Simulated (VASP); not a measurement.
CrN2, 6 atoms in the cell. The structure is orthorhombic, space group Pnnm (No. 58). Conventional cell: a = 3.902 Å, b = 4.810 Å, c = 2.784 Å, α = 90.00°, β = 90.00°, γ = 90.00°. Cr (site symmetry 2/m) has 12 N at 2.04 to 2.88 Å and 2 Cr at 2.78 Å within 2.9 Å. Within 1.8 Å of N (site symmetry m) lie 1 N at 1.35 Å. 

- Program: VASP 6.6.1
- Task: single point
- Functional: PBEsol
- Potentials or basis: VASP PAW PBE potentials, release 64 (Cr_pv, N)
- Cutoff: 520 eV
- k mesh: 7 × 6 × 10
- Occupations: fermi-dirac, width 0.05 eV
- Spin: no spin polarisation
- Dipole correction: no
- Further INCAR settings: ALGO = Normal; EDIFF = 1e-07; NBANDS = 31

Potentials or basis: VASP PAW PBE potentials, release 64 (Cr_pv, N).

Run with:

```sh
$ cat potpaw_PBE.64/Cr_pv/POTCAR potpaw_PBE.64/N/POTCAR > POTCAR
$ mpirun -np 1 vasp_std > vasp.out
```

Hardware: 1 thread of Intel Xeon 8481C, on a shared host.

Problem. Estimate the wall time of this run.

Solution. Run time: 4 min on 1 thread of Intel Xeon 8481C (shared host), peak memory 0.25 GiB. Counts: scf iterations 17, k points 96.
